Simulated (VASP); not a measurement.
A run of VASP 6.6.1 is set up as follows.

The input INCAR:

```
ALGO     = Normal         # electronic algorithm
EDIFF    = 1E-7           # SCF threshold, eV
ENCUT    = 520            # plane-wave cutoff, eV
GGA      = RP             # functional
ISIF     = 2              # what is computed and relaxed
ISMEAR   = -1             # smearing method
LASPH    = True           # aspherical terms in the spheres
LCHARG   = False          # write CHGCAR
LREAL    = False          # projectors in reciprocal space
LWAVE    = False          # write WAVECAR
NBANDS   = 20             # bands
NELM     = 100            # most SCF steps
PREC     = Accurate       # precision mode
SIGMA    = 0.1            # smearing width, eV
```

Contents of KPOINTS:

```
k-points
0
Gamma
  16 16 9
```

POSCAR

```
Mn
1.0
   -1.3815016831      1.6806066123      1.2322232461
    1.6806066123     -1.3815016831      1.2322232461
    2.8164266320      2.8164266320     -0.6844120205
Mn
2
Direct
    0.0417013390      0.9582986610      1.0000000000
    0.7082986610      0.2917013390      0.5000000000
```

Potentials or basis: VASP PAW PBE potentials, release 64 (Mn_pv).

Command:

```sh
$ cat potpaw_PBE.64/Mn_pv/POTCAR > POTCAR
$ mpirun -np 1 vasp_std > vasp.out
```

Q: Predict the band gap on the k mesh.

A: Zero (bands 13 and 14 overlap by 1.90 eV).

Q: Estimate the pressure.

A: 0.1 GPa.

Caveat: the PAW data sets were made with another functional, which shifts forces and pressure a little; the run has no spin polarisation. Spin polarisation is off, so any magnetic state and its effect on volume and gap are missing.

The RPBE single point behind this (2 atoms in its input) took 2.9 min of wall time on one MPI rank of Intel Xeon Platinum 8375C (Ice Lake). The host was shared with other jobs.
